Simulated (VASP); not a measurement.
A run of VASP 6.6.1 is set up as follows.

Contents of INCAR:

```
  ALGO = All
  EDIFF = 1E-6
  ENCUT = 590
  GGA = CA
  GGA_COMPAT = False
  ISEARCH = 1
  ISIF = 2
  ISMEAR = 0
  KPAR = 4
  LASPH = True
  LCHARG = False
  LREAL = False
  LWAVE = False
  NBANDS = 63
  NELM = 300
  PREC = Accurate
  SIGMA = 0.1
```

KPOINTS

```
k-points
0
Gamma
  4 4 4
```

Contents of POSCAR:

```
Nb3Sn
1.0
    5.2821000000      0.0000000000      0.0000000000
    0.0000000000      5.2821000000      0.0000000000
    0.0000000000      0.0000000000      5.2821000000
Nb Sn
6 2
Direct
    0.2500000000      0.0000000000      0.5000000000
    0.5000000000      0.7500000000      0.0000000000
    0.7500000000      0.0000000000      0.5000000000
    0.5000000000      0.2500000000      0.0000000000
    0.0000000000      0.5000000000      0.7500000000
    0.0000000000      0.5000000000      0.2500000000
    0.0000000000      0.0000000000      0.0000000000
    0.5000000000      0.5000000000      0.5000000000
```

Potentials or basis: VASP PAW LDA potentials, release 64 (Nb_sv, Sn_d).

Run with:

```console
$ cat potpaw_LDA.64/Nb_sv/POTCAR potpaw_LDA.64/Sn_d/POTCAR > POTCAR
$ mpirun -np 4 vasp_std > vasp.out
```

**Question.** Predict the pressure.

**Answer.** -6.3 GPa.

**Question.** Predict the band gap on the k mesh.

**Answer.** Zero (bands 53 and 54 overlap by 0.58 eV).

Caveat: the cell stands under tension; spin-orbit coupling is left out, which moves the levels of the heavy elements.

Run time: the LDA single point behind this (8 atoms in its input) took 90 s of wall time on 4 MPI ranks of Intel Xeon Platinum 8175M (Skylake/Cascade Lake). The host was shared with other jobs, which can slow a run.
